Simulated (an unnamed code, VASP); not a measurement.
**Al2Zn: VASP beside the unnamed code**

```
CELL_PARAMETERS angstrom
2.77701 0.00000 0.00000
-1.38850 2.40496 0.00000
0.00000 0.00000 5.70480
ATOMIC_POSITIONS crystal
Al 0.33333 0.66667 0.32822
Al 0.66667 0.33333 0.67178
Zn 0.00000 0.00000 0.00000
```

Alike in both runs: task single point; functional LDA; k mesh 18 × 18 × 8; occupations gaussian, width 0.15 eV; no spin polarisation.

|  | VASP | unnamed code |
| --- | --- | --- |
| version | VASP 6.6.1 | unnamed code |
| potentials or method | VASP PAW LDA potentials, release 64 (Al, Zn) | scalar-relativistic, plane waves, PAW |
| plane-wave cutoff (eV) | 520 | 520 |
| valence electrons in the cell | 18 | 18 |

```csv
,VASP,unnamed code,unnamed code less VASP
gap on the k mesh at the Fermi level (eV),none,none,-
pressure (GPa),27.1,26.8,-0.39
"traceless stress, the component that is largest in VASP (GPa)",10.06,9.90,-0.159
rms of the force components (eV/Å),0.087,0.093,+0.0065
```

LDA's correlation is that of Perdew and Zunger in VASP and of Perdew and Wang (1992) in the unnamed code. Atom by atom the forces differ by 0.006 eV/Å (rms over components). A gap of «none» marks a metal or a gap that the smearing closes.

Run times:

|  | VASP | unnamed code |
| --- | --- | --- |
| wall time | not given | 21 s |
| run on | 1 core | 1 thread |
| processor | AMD EPYC 9R45 (Zen 5) | Arm Neoverse N1 |
| launch command | `mpirun -np 1 vasp_std > vasp.out` | `dft run input.yaml --threads 1 --pin off --max-ram 2048MiB --backend cpu --events-out ev --progress --plain --runs-dir out` |

Each run was timed once on a host shared with other jobs, which can slow it. A time includes anything else that the run computed. The unnamed code was a development build.
